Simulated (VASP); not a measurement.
Here is a VASP 6.6.1 calculation.

File INCAR:

```
SYSTEM = AsP
  ALGO = Normal
  DIPOL = 0.5 0.5 0.500
  EDIFF = 1E-6
  ENCUT = 400
  GGA = PE
  GGA_COMPAT = .FALSE.
  IDIPOL = 3
  ISIF = 2
  ISMEAR = 0
  IVDW = 12
  LASPH = .TRUE.
  LCHARG = .FALSE.
  LDIPOL = .TRUE.
  LREAL = .FALSE.
  LWAVE = .FALSE.
  NBANDS = 12
  NELM = 120
  NELMDL = -8
  PREC = Accurate
  SIGMA = 0.02
```

File KPOINTS:

```
k-points
0
G
  9 9 1
  0 0 0
```

Contents of POSCAR:

```
AsP
1.0
    3.4340000000      0.0000000000      0.0000000000
   -1.7170000000      2.9739312366      0.0000000000
    0.0000000000      0.0000000000     28.0000000000
P As
1 1
Direct
    0.3333333333      0.6666666667      0.5253214286
    0.6666666667      0.3333333333      0.4746785714
```

Potentials or basis: VASP PAW PBE potentials, release 64 (P, As).

Run with:

```sh
$ cat potpaw_PBE.64/P/POTCAR potpaw_PBE.64/As/POTCAR > POTCAR
$ mpirun -np 1 vasp_std > vasp.out
```

Estimate the band gap on the k mesh.

1.34 eV (least direct gap 2.49 eV).

What does it give for the dispersion energy per atom?

-0.209 eV.

Estimate the largest force.

1.302 eV/Å.

Forces on the atoms (eV/Å):
```
P    0.000  0.000 -1.302
As   0.000  0.000  1.302
```

The PBE+D3(BJ) single point behind this (2 atoms in its input) took 47 s of wall time on one MPI rank of Intel Xeon Platinum 8488C (Sapphire Rapids). The host was shared with other jobs, which can slow a run.
